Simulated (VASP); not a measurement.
Set up this calculation in VASP 6.6.1, as the native input.

```
Task                   : single point
Functional             : r2SCAN
Potentials or basis    : VASP PAW PBE potentials, release 64 (Ag)
Cutoff                 : 520 eV
k mesh                 : 20 × 20 × 20
Occupations            : gaussian, width 0.15 eV
Spin                   : no spin polarisation
Dipole correction      : no
Further INCAR settings : ALGO = Normal; EDIFF = 1e-06; NBANDS = 12
```

Crystal: Ag.

```
Ag
1.0
     0.00000    1.96138    1.96138
     1.96138    0.00000    1.96138
     1.96138    1.96138    0.00000
Ag
1
Direct
  0.00000 0.00000 0.00000
```

This cell differs from its parent crystal: strain -0.040 along x and y, -0.040 along z.

The input as run:

POSCAR

```
Ag
1.0
    0.0000000000      1.9613760000      1.9613760000
    1.9613760000      0.0000000000      1.9613760000
    1.9613760000      1.9613760000      0.0000000000
Ag
1
Direct
    0.0000000000      0.0000000000      0.0000000000
```

INCAR.step1

```
SYSTEM = Ag
ALGO = Normal
EDIFF = 1E-4
ENCUT = 520
GGA = PE
ISMEAR = 0
LASPH = .TRUE.
LCHARG = .FALSE.
LREAL = .FALSE.
LWAVE = .TRUE.
NBANDS = 12
NELM = 80
PREC = Accurate
SIGMA = 0.15
```

INCAR.step2

```
SYSTEM = Ag
ALGO = Normal
EDIFF = 1E-6
ENCUT = 520
ISIF = 2
ISMEAR = 0
ISTART = 1
LASPH = .TRUE.
LCHARG = .TRUE.
LELF = .TRUE.
LMIXTAU = .TRUE.
LREAL = .FALSE.
LVHAR = .TRUE.
LWAVE = .FALSE.
METAGGA = R2SCAN
NBANDS = 12
NELM = 80
PREC = Accurate
SIGMA = 0.15
```

KPOINTS

```
k-points
0
G
  20 20 20
  0 0 0
```

Potentials or basis: VASP PAW PBE potentials, release 64 (Ag).

Run with:

```sh
$ cat potpaw_PBE.64/Ag/POTCAR > POTCAR
$ cp INCAR.step1 INCAR
$ mpirun -np 1 vasp_std > vasp.out
$ cp INCAR.step2 INCAR
$ mpirun -np 1 vasp_std > vasp.out
```

It gave:

```yaml
Pressure: 21.2 GPa
Band_gap_on_the_k_mesh: zero (an odd number of electrons rules out a gap without spin polarisation)
```

Caveat: the cell differs from its parent crystal (strain -0.040 along x and y, -0.040 along z); the cell stands under pressure; the PAW data sets were made with another functional, which shifts forces and pressure a little.

Wall time 79 s on 1 thread of Intel(R) Xeon(R) Platinum 8488C (Sapphire Rapids), on a shared host, peak memory 0.18 GiB.
